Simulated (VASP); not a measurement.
Write the native input for VASP 6.6.1 that does the following.

- Task: single point
- Functional: PBE
- Potentials or basis: VASP PAW PBE potentials, release 64 (Ga_d, N, H)
- Cutoff: 520 eV
- k mesh: 1 × 1 × 1, shifted
- Occupations: gaussian, width 0.01 eV
- Spin: collinear spin
- Fixed moment: 1 μB
- Dipole correction: no
- Further INCAR settings: LREAL = Auto; ALGO = Normal; EDIFF = 1e-07; NBANDS = 164

The structure of Ga15H2N16 (a cell with a defect) lies in POSCAR:

```
Ga15H2N16
1.0
    6.4372426900      0.0000000029      0.0000000000
   -3.2186213475      5.5748156986      0.0000000000
    0.0000000000      0.0000000000     10.4870679900
Ga N H
15 16 2
Direct
    0.3342927364      0.1631865852      0.2474250387
    0.1678846894      0.3385579811      0.5000857606
    0.3335076015      0.1651596844      0.7485287046
    0.1659716194      0.3342776524      0.9991143714
    0.3347379355      0.6643197055      0.2496398860
    0.1603362234      0.8278414418      0.5002889812
    0.3358947818      0.6669892064      0.7500688479
    0.1654494077      0.8331500566      1.0001978480
    0.8343789920      0.1627129498      0.2467121508
    0.8363619347      0.1644527605      0.7480878392
    0.6659440998      0.3341277227      0.9988533230
    0.8331897294      0.6596227233      0.2540330818
    0.6652900291      0.8248934280      0.5000410951
    0.8371624738      0.6687402128      0.7484084708
    0.6653036924      0.8320658022      0.9997149956
    0.3217567149      0.1635438711      0.4358130201
    0.1678871974      0.3311663678      0.1875268317
    0.3321394103      0.1666356764      0.9388113316
    0.1690414184      0.3339799387      0.6881830517
    0.3336134965      0.6683601232      0.4384381243
    0.1665806256      0.8293281330      0.1885798212
    0.3328490424      0.6668737800      0.9385213580
    0.1695112449      0.8335970347      0.6893074651
    0.8401886733      0.1606863564      0.4356373701
    0.6673823740      0.3295286765      0.1879668442
    0.8322867571      0.1656100910      0.9386010522
    0.6699292520      0.3343264834      0.7033934076
    0.8361787995      0.6731043130      0.4383663950
    0.6677715852      0.8291413001      0.1882327299
    0.8336167255      0.6677971525      0.9387574676
    0.6679301232      0.8327977751      0.6886114748
    0.4977434034      0.2726700906      0.4664415794
    0.7644331258      0.2594951729      0.4667480074
```

These files were run (other wordings do the same):

INCAR

```
SYSTEM = Ga15H2N16
  ALGO = Normal
  EDIFF = 1E-7
  ENCUT = 520
  GGA = PE
  ISIF = 2
  ISMEAR = 0
  ISPIN = 2
  LASPH = .TRUE.
  LCHARG = .FALSE.
  LORBIT = 11
  LREAL = Auto
  LWAVE = .FALSE.
  MAGMOM = 0 0 0 0 0 0 0 0 0 0 0 0 0 0 0 0 0.01 0.04 0 0 0.01 0 0 0 0 0.05 0.46 0.18 0.03 0.04 0 0 0
  NBANDS = 164
  NELM = 150
  NUPDOWN = 1.0
  PREC = Accurate
  SIGMA = 0.01
```

KPOINTS

```
Automatic mesh
0
Gamma
  1 1 1
  0.25 0.25 0.25
```

Potentials or basis: VASP PAW PBE potentials, release 64 (Ga_d, N, H).

Command:

```bash
$ cat potpaw_PBE.64/Ga_d/POTCAR potpaw_PBE.64/N/POTCAR potpaw_PBE.64/H/POTCAR > POTCAR
$ mpirun -np 1 vasp_std > vasp.out
```

It gave:

```
Pressure                                              : 0.0 GPa
Largest force                                         : 0.229 eV/Å
Net moment                                            : 1.00 μB per cell
Site moments                                          : Ga +0.00, -0.00, +0.01 (each value once); N +0.01, +0.04, +0.00, -0.00, +0.39, +0.16, +0.03 (each value once); H +0.00 μB
Valence electrons inside the program's atomic spheres : Ga 11.82, 11.84, 11.83, 11.81 (each value once); N 3.81, 3.72, 3.71, 3.82, 3.65, 3.67 (each value once); H 0.69, 0.71
```

Caveat: the k points lie up to 0.56 Å⁻¹ apart; the total moment is fixed, so each spin has its own Fermi level and the state may be an excited one.

It took 46 min on 1 thread of Oxide Virtual Turin-like Processor (shared host), peak memory 0.84 GiB.
